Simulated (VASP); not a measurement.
Wanted: the native input for a VASP 6.6.1 run.

```yaml
Task: single point
Functional: r2SCAN
Potentials_or_basis: VASP PAW PBE potentials, release 64 (Se, Ga_d, Ti_sv)
Cutoff: 520 eV
k_mesh: 4 × 4 × 4
Occupations: methfessel-paxton, width 0.015 eV
Spin: no spin polarisation
Dipole_correction: no
Further_INCAR_settings: ALGO = Normal; EDIFF = 1e-06; NBANDS = 40
```

TiGa2Se4:

```
Se Ga Ti
1.0
     0.00000    5.60357    0.00000
     5.60357    0.00000    0.00000
     2.80179    2.80179   -5.23475
Se Ga Ti
4 2 1
Cartesian
  4.2027 4.2587 -3.8737
  1.4569 4.2027 -1.3610
  7.0045 6.9484 -3.8737
  4.1466 1.4009 -1.3610
  2.8018 5.6036 -2.6174
  2.8018 2.8018 0.0000
  0.0000 0.0000 0.0000
```

The input as run:

POSCAR

```
TiGa2Se4
1.0
    0.0000000000      5.6035743200      0.0000000000
    5.6035743200      0.0000000000      0.0000000000
    2.8017866600      2.8017866600     -5.2347506800
Se Ga Ti
4 2 1
Direct
    0.3900000000      0.3800000000      0.7400000000
    0.6200000000      0.1300000000      0.2600000000
    0.8700000000      0.8800000000      0.7400000000
    0.1200000000      0.6100000000      0.2600000000
    0.7500000000      0.2500000000      0.5000000000
    0.5000000000      0.5000000000      0.0000000000
    0.0000000000      0.0000000000      0.0000000000
```

INCAR.step1

```
SYSTEM = TiGa2Se4
  PREC = Accurate
  ENCUT = 520
  ISMEAR = 1
  SIGMA = 0.015
  LREAL = .False.
  LASPH = .True.
  NELM = 100
  NBANDS = 40
  GGA = PE
  ALGO = Normal
  EDIFF = 1E-4
  LWAVE = .True.
  LCHARG = .False.
```

INCAR.step2

```
SYSTEM = TiGa2Se4
  PREC = Accurate
  ENCUT = 520
  EDIFF = 1E-6
  ISMEAR = 1
  SIGMA = 0.015
  LREAL = .False.
  LASPH = .True.
  NELM = 100
  ALGO = Normal
  ISIF = 2
  LWAVE = .False.
  LCHARG = .False.
  METAGGA = R2SCAN
  LMIXTAU = .True.
  NBANDS = 40
  ISTART = 1
```

KPOINTS

```
regular mesh
0
Gamma
  4 4 4
  0 0 0
```

Potentials or basis: VASP PAW PBE potentials, release 64 (Se, Ga_d, Ti_sv).

Command:

```console
$ cat potpaw_PBE.64/Se/POTCAR potpaw_PBE.64/Ga_d/POTCAR potpaw_PBE.64/Ti_sv/POTCAR > POTCAR
$ cp INCAR.step1 INCAR
$ mpirun -np 1 vasp_std > vasp.out
$ cp INCAR.step2 INCAR
$ mpirun -np 1 vasp_std > vasp.out
```

Results of the run:

| Quantity | Value |
| --- | --- |
| Pressure | 8.5 GPa |
| Largest force | 1.122 eV/Å |
| Band gap on the k mesh | zero (bands 31 and 32 overlap by 0.57 eV) |

Caveat: the cell stands under pressure; the PAW data sets were made with another functional, which shifts forces and pressure a little.

It took 8.2 min on 1 thread of AMD EPYC 7R13 Processor (Zen 3) (shared host), peak memory 0.33 GiB.
